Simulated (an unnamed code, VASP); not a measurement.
**Two plane-wave programs on GaN**

```
Ga N
1.0
     0.00000    2.22757    2.22757
     2.22757    0.00000    2.22757
     2.22757    2.22757    0.00000
Ga N
1 1
Direct
  0.00000 0.00000 0.00000
  0.25000 0.25000 0.25000
```

Alike in both runs: functional LDA; k mesh 17 × 17 × 17; occupations fermi-dirac, width 0.05 eV; no spin polarisation.

The unnamed code relaxed the structure, and its values are those at the end. VASP's run is a single point on that final structure, the one shown.

|  | VASP | unnamed code |
| --- | --- | --- |
| version | VASP 6.6.1 | unnamed code |
| potentials or method | VASP PAW LDA potentials, release 64 (Ga_d, N_h) | PAW with the unnamed code's default frozen-core files, scalar-relativistic |
| plane-wave cutoff (eV) | 1330 | 420 |
| valence electrons in the cell | 18 | 18 |

```tsv
	VASP	unnamed code	unnamed code less VASP
pressure (GPa)	1.0	0.0	-0.97
```

LDA's correlation is that of Perdew and Zunger in VASP and of Perdew and Wang (1992) in the unnamed code.

Cost of the runs:

- unnamed code: 35 s of wall time on 1 thread of an Arm Neoverse V1, started by `dft run input.yaml --threads 1 --pin off --max-ram 2048MiB --backend cpu --events-out ev --progress --plain --runs-dir out`.

Each run was timed once on a shared host, so it is rough. The unnamed code's time covers its whole relaxation, of 7 steps. The unnamed code was a development build. These times show the scale of the cost.
